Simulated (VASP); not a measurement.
Here is a VASP 6.6.1 calculation.

The input POSCAR:

```
Pb
1.0
    0.0000000000      3.4390000555      3.4390000555
    3.4390000555      0.0000000000      3.4390000555
    3.4390000555      3.4390000555      0.0000000000
Pb
2
Direct
    0.2500000000      0.2500000000      0.2500000000
    0.0000000000      0.0000000000      0.0000000000
```

Contents of INCAR.step1:

```
SYSTEM = Pb
PREC     = Accurate       ! precision mode
ENCUT    = 600            ! plane-wave cutoff, eV
EDIFF    = 1E-5           ! SCF threshold, eV
ISMEAR   = -1             ! smearing method
SIGMA    = 0.05           ! smearing width, eV
LREAL    = .FALSE.        ! projectors in reciprocal space
LASPH    = .TRUE.         ! aspherical terms in the spheres
NELM     = 100            ! most SCF steps
ALGO     = Normal         ! electronic algorithm
LWAVE    = .TRUE.         ! write WAVECAR
LCHARG   = .FALSE.        ! write CHGCAR
GGA      = PE             ! functional
NBANDS   = 21             ! bands
```

The input INCAR.step2:

```
SYSTEM = Pb
PREC     = Accurate       ! precision mode
ENCUT    = 600            ! plane-wave cutoff, eV
EDIFF    = 1E-6           ! SCF threshold, eV
ISMEAR   = -1             ! smearing method
SIGMA    = 0.05           ! smearing width, eV
LREAL    = .FALSE.        ! projectors in reciprocal space
LASPH    = .TRUE.         ! aspherical terms in the spheres
NELM     = 100            ! most SCF steps
ALGO     = Normal         ! electronic algorithm
ISIF     = 3              ! what is computed and relaxed
LWAVE    = .FALSE.        ! write WAVECAR
LCHARG   = .FALSE.        ! write CHGCAR
GGA      = PE             ! functional
LHFCALC  = .TRUE.         ! exact exchange
AEXX     = 1.0            ! exact-exchange fraction
ALDAC    = 0.0          
AGGAC    = 0.0          
PRECFOCK = Normal       
IBRION   = 2              ! ionic algorithm
NSW      = 60             ! ionic steps
EDIFFG   = -0.01          ! ionic threshold
ISTART   = 1
```

KPOINTS

```
regular mesh
0
G
  4 4 4
  0 0 0
```

Potentials or basis: VASP PAW PBE potentials, release 64 (Pb_d).

Run with:

```bash
$ cat potpaw_PBE.64/Pb_d/POTCAR > POTCAR
$ cp INCAR.step1 INCAR
$ mpirun -np 1 vasp_std > vasp.out
$ cp INCAR.step2 INCAR
$ mpirun -np 1 vasp_std > vasp.out
```

Problem. Estimate the relaxed volume.

Solution. 42.25 Å³/atom.

Problem. What does it give for the space group after relaxing (to 0.1 Å)?

Solution. Fd-3m (No. 227).

Final structure:
```
Pb
1.0
     0.00000    3.48279    3.48279
     3.48279    0.00000    3.48279
     3.48279    3.48279    0.00000
Pb
2
Direct
  0.25000 0.25000 0.25000
  0.00000 0.00000 0.00000
```

Caveat: the k points lie up to 0.39 Å⁻¹ apart in the final cell, too coarse for converged energies and pressures of a metal; the PAW data sets were made with another functional, which shifts forces and pressure a little.

Time and hardware: the HF cell relaxation behind this (2 atoms in its input) needed 92 min on one MPI rank of AMD EPYC 9R45 (Zen 5). The host was shared with other jobs, which can slow a run.
